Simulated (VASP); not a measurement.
# Zr (P6_3/mmc) in VASP: a series of runs, part 2 of 2

VASP 6.6.1. The steps go on from the part before.

## (3) Single point, PBEsol

This run uses another cell than the first one, of 21.06 Å³/atom.

INCAR

```
PREC = Accurate
ENCUT = 520
EDIFF = 1E-7
ISMEAR = -1
SIGMA = 0.08
LREAL = F
LASPH = T
NELM = 80
ALGO = Normal
ISIF = 2
LWAVE = F
LCHARG = T
GGA = PS
LELF = T
LVHAR = T
NBANDS = 19
```

KPOINTS

```
Automatic mesh
0
Gamma
  18 18 10
```

POSCAR

```
Zr
1.0
    3.1061966446      0.0000000000      0.0000000000
   -1.5530983223      2.6900452033      0.0000000000
    0.0000000000      0.0000000000      5.0399478506
Zr
2
Direct
    0.3333333333      0.6666666667      0.2500000000
    0.6666666667      0.3333333333      0.7500000000
```

Potentials or basis: VASP PAW PBE potentials, release 64 (Zr_sv).

The run is started by

```
$ cat potpaw_PBE.64/Zr_sv/POTCAR > POTCAR
$ mpirun -np 1 vasp_std > vasp.out
```

OUTCAR:

```text
PREC = Accurate
   ENCUT = 520
   EDIFF = 1E-7
   ISMEAR = -1
   LREAL = F
   LASPH = T
   NELM = 80
   ISIF = 2
   GGA = PS

 ion  position               nearest neighbor table
   1  0.333  0.667  0.250-   2 3.09   2 3.09   2 3.09   2 3.09   2 3.09   2 3.09
   2  0.667  0.333  0.750-   1 3.09   1 3.09   1 3.09   1 3.09   1 3.09   1 3.09

  LATTYP: Found a hexagonal cell.
 ALAT       =     3.1061966446
 C/A-ratio  =     1.6225462929

  Lattice vectors:

 A1 = (   3.1061966446,   0.0000000000,   0.0000000000)
 A2 = (  -1.5530983223,   2.6900452033,   0.0000000000)
 A3 = (   0.0000000000,   0.0000000000,   5.0399478506)

Analysis of symmetry for initial positions (statically):
=====================================================================
 Subroutine PRICEL returns:
 Original cell was already a primitive cell.

 Routine SETGRP: Setting up the symmetry group for a
 hexagonal supercell.

 Subroutine GETGRP returns: Found 24 space group operations
 (whereof 12 operations were pure point group operations)
[... 162 lines left out ...]
  free energy    TOTEN  =       -18.12235303 eV

  energy without entropy =      -18.07946736  energy(sigma->0) =      -18.10091020

 E-fermi :  10.0023     XC(G=0): -11.6697

 val. band max:        9.9961756436   @ k =   0.2222   0.2222   0.5000
 cond. band min:      10.0126078496   @ k =   0.1667   0.0000   0.0000
 fundamental gap:      0.0164322061
 Fermi energy:        10.0022896403

 k-point     1 :       0.0000    0.0000    0.0000
  band No.  band energies     occupation
      1     -38.5281      2.00000
      2     -38.3082      2.00000
      3     -17.2558      2.00000
      4     -16.0626      2.00000
      5     -16.0626      2.00000
      6     -15.9098      2.00000
[... 505 lines left out ...]
      6     -16.4160      2.00000
[... 11 lines left out ...]
     18      15.6657      0.00000
     19      16.7873      0.00000

 [... further k-points ...]

------------------------ aborting loop because EDIFF is reached ----------------------------------------

  FORCE on cell =-STRESS in cart. coord.  units (eV):
  Direction    XX          YY          ZZ          XY          YZ          ZX
  --------------------------------------------------------------------------------------
  -------------------------------------------------------------------------------------
  Total        1.8579156      1.8579156      1.8569673      0.0000000     -0.0000000      0.0000000
  in kB       70.6841419     70.6841419     70.6480643      0.0000000     -0.0000000      0.0000000
  external PRESSURE =      70.6721160 kB  Pullay stress =       0.0000000 kB

 VOLUME and BASIS-vectors are now :
 -----------------------------------------------------------------------------
  energy-cutoff  :      520.00
  volume of cell :       42.11
      direct lattice vectors                 reciprocal lattice vectors
     3.106196645  0.000000000  0.000000000     0.321937119  0.185870483  0.000000000
    -1.553098322  2.690045203  0.000000000     0.000000000  0.371740965  0.000000000
     0.000000000  0.000000000  5.039947851     0.000000000  0.000000000  0.198414751

 POSITION                                       TOTAL-FORCE (eV/Angst)
 -----------------------------------------------------------------------------------
     -0.00000      1.79336      1.25999         0.000000      0.000000      0.000000
      1.55310      0.89668      3.77996        -0.000000      0.000000      0.000000
 -----------------------------------------------------------------------------------
    total drift:                               -0.000000      0.000000     -0.000000

  FREE ENERGIE OF THE ION-ELECTRON SYSTEM (eV)
  ---------------------------------------------------
  free  energy   TOTEN  =       -18.1223530261 eV

  energy  without entropy=      -18.0794673648  energy(sigma->0) =      -18.10091020
```

Wall time 2.9 min (1 thread of Oxide Virtual Turin-like, shared host); peak memory 0.24 GiB.

Results:

```yaml
Free_energy: -18.1224 eV
Pressure: 7.1 GPa
Band_gap_on_the_k_mesh: zero (bands 12 and 13 overlap by 1.25 eV)
```

Caveat: the cell stands under pressure; the PAW data sets were made with another functional, which shifts forces and pressure a little.

## (4) Single point, PBEsol

This run uses another cell than the first one, of 21.62 Å³/atom.

INCAR

```
PREC = Accurate
ENCUT = 520
EDIFF = 1E-6
ISMEAR = -1
SIGMA = 0.08
LREAL = F
LASPH = T
NELM = 60
ALGO = Normal
ISIF = 2
LWAVE = F
LCHARG = F
GGA = PS
NBANDS = 19
```

KPOINTS is that of step 3.

POSCAR

```
Zr
1.0
    3.1384033987      0.0000000000      0.0000000000
   -1.5692016994      2.7179370706      0.0000000000
    0.0000000000      0.0000000000      5.0681725615
Zr
2
Direct
    0.3333333333      0.6666666667      0.2500000000
    0.6666666667      0.3333333333      0.7500000000
```

The run is started by

```
$ cat potpaw_PBE.64/Zr_sv/POTCAR > POTCAR
$ mpirun -np 1 vasp_std > vasp.out
```

Run time: 2 min. Hardware: 1 thread of Oxide Virtual Turin-like, shared host; peak memory 0.24 GiB.

Results (log left out):

```yaml
Free_energy: -18.1616 eV
Pressure: 4.1 GPa
Band_gap_on_the_k_mesh: zero (bands 12 and 13 overlap by 1.24 eV)
```

Levels at points of the mesh, in eV from the Fermi level:
| k point | band 10 | band 11 | band 12 | band 13 | band 14 | band 15 |
| --- | --- | --- | --- | --- | --- | --- |
| (0.00, 0.00, 0.00) | -3.23 | 0.91 | 0.91 | 0.93 | 1.40 | 1.64 |
| (0.50, 0.00, 0.00) | -2.60 | -2.37 | 0.04 | 0.62 | 0.81 | 1.55 |
| (0.00, 0.00, 0.50) | -4.00 | 0.00 | 0.00 | 0.83 | 0.83 | 0.83 |
| (0.50, 0.00, 0.50) | -3.09 | -1.23 | -1.23 | 1.96 | 1.96 | 2.43 |

Caveat: the cell stands under pressure; the PAW data sets were made with another functional, which shifts forces and pressure a little.

## (5) Overview

| cell | gap on the mesh (eV) | pressure (GPa) |
| --- | --- | --- |
| a = 3.076, b = 3.076, c = 5.015 Å, angles 90.0, 90.0, 120.0°, 2 atoms | none | 10.1 |
| a = 3.106, b = 3.106, c = 5.040 Å, angles 90.0, 90.0, 120.0°, 2 atoms | none | 7.1 |
| a = 3.138, b = 3.138, c = 5.068 Å, angles 90.0, 90.0, 120.0°, 2 atoms | none | 4.1 |

Alike in all rows: task single point; level PBEsol; potentials or basis VASP PAW PBE potentials, release 64 (Zr_sv); no spin polarisation; k mesh 18 × 18 × 10; cutoff (eV) 520; smearing fermi-dirac 0.08 eV.

Caveats: the cell stands under pressure; the PAW data sets were made with another functional, which shifts forces and pressure a little.

Total energies depend on the potentials used, so only differences within one code and one set of settings carry meaning.
